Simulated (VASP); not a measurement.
# Mg (R-3m) in VASP: notebook, part 2 of 2

VASP 6.6.1.

## 3. Single point, PBEsol (shortest bond scaled by 1.1)

Contents of INCAR:

```
ALGO = Normal
EDIFF = 1E-6
ENCUT = 600
GGA = PS
GGA_COMPAT = F
ISIF = 2
ISMEAR = -1
LASPH = T
LCHARG = F
LREAL = F
LWAVE = F
NBANDS = 9
NELM = 120
PREC = Accurate
SIGMA = 0.05
```

Contents of KPOINTS:

```
k-points
0
Gamma
  9 9 9
```

Contents of POSCAR:

```
Mg
1.0
    0.0000000000      3.0606187252      3.0606187252
    3.0606187252      0.0000000000      3.0606187252
    3.0606187252      3.0606187252      0.0000000000
Mg
2
Direct
   -0.0875000000     -0.1375000000     -0.1375000000
    0.0875000000      0.1375000000      0.1375000000
```

Potentials or basis: VASP PAW PBE potentials, release 64 (Mg).

Command:

```console
> cat potpaw_PBE.64/Mg/POTCAR > POTCAR
> mpirun -np 1 vasp_std > vasp.out
```

OUTCAR:

```text
EDIFF = 1E-6
   ENCUT = 600
   GGA = PS
   ISIF = 2
   ISMEAR = -1
   LASPH = T
   LREAL = F
   NELM = 120
   PREC = Accurate

 ion  position               nearest neighbor table
   1  0.913  0.862  0.862-   2 2.57   2 2.57   2 2.57   2 2.92
   2  0.087  0.138  0.138-   1 2.57   1 2.57   1 2.57   1 2.92

  LATTYP: Found a face centered cubic cell.
 ALAT       =     6.1212374504

  Lattice vectors:

 A1 = (   0.0000000000,   3.0606187252,   3.0606187252)
 A2 = (   3.0606187252,   0.0000000000,   3.0606187252)
 A3 = (   3.0606187252,   3.0606187252,   0.0000000000)

Analysis of symmetry for initial positions (statically):
=====================================================================
 Subroutine PRICEL returns:
 Original cell was already a primitive cell.

 Routine SETGRP: Setting up the symmetry group for a
 face centered cubic supercell.

 Subroutine GETGRP returns: Found 12 space group operations
 (whereof  4 operations were pure point group operations)
 out of a pool of 48 trial point group operations.

The static configuration has the point symmetry C_2h.
 The point group associated with its full space group is D_3d.

Analysis of symmetry for dynamics (positions and initial velocities):
=====================================================================
 Subroutine PRICEL returns:
 Original cell was already a primitive cell.

 Routine SETGRP: Setting up the symmetry group for a
 face centered cubic supercell.

 Subroutine GETGRP returns: Found 12 space group operations
 (whereof  4 operations were pure point group operations)
 out of a pool of 48 trial point group operations.

The dynamic configuration has the point symmetry C_2h.
 The point group associated with its full space group is D_3d.

 Subroutine INISYM returns: Found 12 space group operations
 (whereof  4 operations are pure point group operations),
 and found     1 'primitive' translations

----------------------------------------------------------------------------------------

                                     Primitive cell

  volume of cell :      57.3400

  direct lattice vectors                    reciprocal lattice vectors
     0.000000000  3.060618725  3.060618725    -0.163365661  0.163365661  0.163365661
     3.060618725  0.000000000  3.060618725     0.163365661 -0.163365661  0.163365661
     3.060618725  3.060618725  0.000000000     0.163365661  0.163365661 -0.163365661

  length of vectors
     4.328368510  4.328368510  4.328368510     0.282957624  0.282957624  0.282957624

  position of ions in fractional coordinates (direct lattice)
     0.912500000  0.862500000  0.862500000
     0.087500000  0.137500000  0.137500000

  ion indices of the primitive-cell ions
   primitive index   ion index
                 1           1
                 2           2

----------------------------------------------------------------------------------------

 KPOINTS: k-points

Automatic generation of k-mesh.
 Grid dimensions read from file:
 generate k-points for:    9    9    9

 Generating k-lattice:

  Cartesian coordinates                     Fractional coordinates (reciprocal lattice)
    -0.018151740  0.018151740  0.018151740     0.111111111  0.000000000  0.000000000
     0.018151740 -0.018151740  0.018151740     0.000000000  0.111111111  0.000000000
     0.018151740  0.018151740 -0.018151740     0.000000000  0.000000000  0.111111111

  Length of vectors
     0.031439736  0.031439736  0.031439736

  Shift w.r.t. Gamma in fractional coordinates (k-lattice)
     0.000000000  0.000000000  0.000000000

 Subroutine IBZKPT returns following result:
 ===========================================

 Found     85 irreducible k-points:

 Following reciprocal coordinates:
            Coordinates               Weight
  0.000000  0.000000  0.000000      1.000000
  0.111111  0.000000  0.000000      2.000000
  0.000000  0.111111  0.000000      6.000000
  0.222222  0.000000  0.000000      2.000000
  0.000000  0.222222  0.000000      6.000000
  0.333333  0.000000  0.000000      2.000000
[... 16 lines left out ...]
 -0.333333  0.111111  0.000000      6.000000
  0.000000 -0.333333  0.111111     12.000000
 [... further k-points ...]
   k-points           NKPTS =     85   k-points in BZ     NKDIM =     85   number of bands    NBANDS=      9
   number of dos      NEDOS =    301   number of ions     NIONS =      2
   total plane-waves  NPLWV =  46656
   dimension x,y,z NGX =    36 NGY =   36 NGZ =   36
   dimension x,y,z NGXF=    72 NGYF=   72 NGZF=   72
   ions per type =               2
   NGX,Y,Z   is equivalent  to a cutoff of  13.83, 13.83, 13.83 a.u.
   NGXF,Y,Z  is equivalent  to a cutoff of  27.65, 27.65, 27.65 a.u.
 SYSTEM =  unknown system
   PREC   = accura    normal or accurate (medium, high low for compatibility)
   ISTART =      0    job   : 0-new  1-cont  2-samecut
   ICHARG =      2    charge: 1-file 2-atom 10-const
   ISPIN  =      1    spin polarized calculation?
   LNONCOLLINEAR =      F non collinear calculations
   LSORBIT =      F    spin-orbit coupling
   LASPH  =      T    aspherical Exc in radial PAW
   ENCUT  =  600.0 eV  44.10 Ry    6.64 a.u.   8.64  8.64  8.64*2*pi/ulx,y,z
   NELM   =    120;   NELMIN=  2; NELMDL= -5     # of ELM steps
   EDIFF  = 0.1E-05   stopping-criterion for ELM
   LREAL  =      F    real-space projection
   EDIFFG = 0.1E-04   stopping-criterion for IOM
   NSW    =      0    number of steps for IOM
   IBRION =     -1    ionic relax: 0-MD 1-quasi-New 2-CG
   NFREE  =      0    steps in history (QN), initial steepest desc. (CG)
   ISIF   =      2    stress and relaxation
   ISYM   =      2    0-nonsym 1-usesym 2-fastsym
   POTIM  = 0.5000    time-step for ionic-motion
   TEBEG  =    0.0;   TEEND  =   0.0 temperature during run
   PSTRESS=    0.0 pullay stress
   NELECT =       4.0000    total number of electrons
   NUPDOWN=      -1.0000    fix difference up-down
   EMIN   =  10.00;   EMAX   =-10.00  energy-range for DOS
   EFERMI =   0.00;   METHOD = LEGACY
   ISMEAR =    -1;   SIGMA  =   0.05  broadening in eV -4-tet -1-fermi 0-gaus
   EFERMI_NEDOS =   21; number of points for ismear=-14 and -15
   IALGO  =     38    algorithm
   IMIX   =      4    mixing-type and parameters
     AMIX     =   0.40;   BMIX     =  1.00
     AMIX_MAG =   1.60;   BMIX_MAG =  1.00
  volume/ion in A,a.u.               =      28.67       193.47
  Fermi-wavevector in a.u.,A,eV,Ry     =   0.673921  1.273526  6.179350  0.454169
  Thomas-Fermi vector in A             =   1.750485
   LORBIT       =      0    0 simple, 1 ext, 2 COOP (PROOUT), +10 PAW based schemes
   GGA     = PS    functional components
   LHFCALC =     F    Hartree Fock is set to
   AEXX    =    0.0000 exact exchange contribution
   IVDW    =     0    specifies the selected vdW correction
   LEPSILON=     F    determine dielectric tensor
   LRPA    =     F    only Hartree local field effects (RPA)
 non-spin polarized calculation
  energy-cutoff  :      600.00
  volume of cell :       57.34
 maximum number of plane-waves:      1932
   NGX = 17   NGY = 17   NGZ = 17

 number of electron       4.0000000 magnetization

 Free energy of the ion-electron system (eV)
  ---------------------------------------------------
  ext. energy  EPLUGINS =         0.00000000
  ---------------------------------------------------
  free energy    TOTEN  =        -1.36444439 eV

  energy without entropy =       -1.35715970  energy(sigma->0) =       -1.36080205

 E-fermi :   1.3356     XC(G=0):  -7.7370

 val. band max:        1.2933852787   @ k =  -0.3333   0.4444   0.2222
 cond. band min:       1.3381137557   @ k =   0.0000  -0.2222   0.2222
 fundamental gap:      0.0447284770
 Fermi energy:         1.3355865788

 k-point     1 :       0.0000    0.0000    0.0000
  band No.  band energies     occupation
      1      -4.7011      2.00000
      2       5.2447      0.00000
      3       5.2447      0.00000
      4       5.9269      0.00000
      5       6.2684      0.00000
      6       6.4571      0.00000
      7       6.4571      0.00000
      8       9.5046      0.00000
      9       9.5049      0.00000
[... 265 lines left out ...]
 k-point    24 :       0.0000   -0.3333    0.1111
  band No.  band energies     occupation
      1      -2.9980      2.00000
      2       0.1067      2.00000
      3       3.1433      0.00000
      4       4.6484      0.00000
      5       6.2441      0.00000
      6       6.7042      0.00000
      7       7.3823      0.00000
      8       9.5582      0.00000
      9       9.7690      0.00000

 [... further k-points ...]

------------------------ aborting loop because EDIFF is reached ----------------------------------------

  FORCE on cell =-STRESS in cart. coord.  units (eV):
  Direction    XX          YY          ZZ          XY          YZ          ZX
  --------------------------------------------------------------------------------------
  -------------------------------------------------------------------------------------
  Total        2.5268204      2.5268204      2.5268204      1.1944440     -1.1944440      1.1944440
  in kB       70.6036687     70.6036687     70.6036687     33.3748016    -33.3748016     33.3748016
  external PRESSURE =      70.6036687 kB  Pullay stress =       0.0000000 kB

 VOLUME and BASIS-vectors are now :
 -----------------------------------------------------------------------------
  energy-cutoff  :      600.00
  volume of cell :       57.34
      direct lattice vectors                 reciprocal lattice vectors
     0.000000000  3.060618725  3.060618725    -0.163365661  0.163365661  0.163365661
     3.060618725  0.000000000  3.060618725     0.163365661 -0.163365661  0.163365661
     3.060618725  3.060618725  0.000000000     0.163365661  0.163365661 -0.163365661

 POSITION                                       TOTAL-FORCE (eV/Angst)
 -----------------------------------------------------------------------------------
      5.27957      5.43260      5.43260         0.340414     -0.340414     -0.340414
      0.84167      0.68864      0.68864        -0.340414      0.340414      0.340414
 -----------------------------------------------------------------------------------
    total drift:                               -0.000000     -0.000000      0.000000

  FREE ENERGIE OF THE ION-ELECTRON SYSTEM (eV)
  ---------------------------------------------------
  free  energy   TOTEN  =        -1.3644443949 eV

  energy  without entropy=       -1.3571597027  energy(sigma->0) =       -1.36080205
```

stdout:

```text
POSCAR found type information on POSCAR Mg
 POSCAR found :  1 types and       2 ions
 scaLAPACK will be used
 -----------------------------------------------------------------------------
|                                                                             |
|                                                                             |
|     You enforced a specific xc type in the INCAR file but a different       |
|     I HOPE YOU KNOW WHAT YOU ARE DOING!                                     |
|                                                                             |
 -----------------------------------------------------------------------------

 LDA part: xc-table for (Slater+PW92), standard interpolation
 POSCAR, INCAR and KPOINTS ok, starting setup
 FFT: planning ... GRIDC
 FFT: planning ... GRID_SOFT
 FFT: planning ... GRID
 WAVECAR not read
 entering main loop
```

Wall time 33 s (1 thread of Intel Xeon (Emerald Rapids), shared host); peak memory 0.22 GiB.

What came out:

| Property | Result |
| --- | --- |
| Free energy | -1.3644 eV |
| Pressure | 7.1 GPa |
| Largest force | 0.590 eV/Å |
| Band gap on the k mesh | zero (bands 2 and 3 overlap by 4.84 eV) |

Forces on the atoms (eV/Å):
```
Mg   0.340 -0.340 -0.340
Mg  -0.340  0.340  0.340
```

Levels at points of the mesh, in eV from the Fermi level:
```csv
k point,band 1,band 2,band 3,band 4,band 5
"(0.00, 0.00, 0.00)",-6.04,3.91,3.91,4.59,4.93
```

Caveat: the cell differs from its parent crystal (shortest bond scaled by 1.1); the cell stands under pressure; the PAW data sets were made with another functional, which shifts forces and pressure a little.

The gap in the log of VASP goes by the Fermi energy; the results here count the filled bands.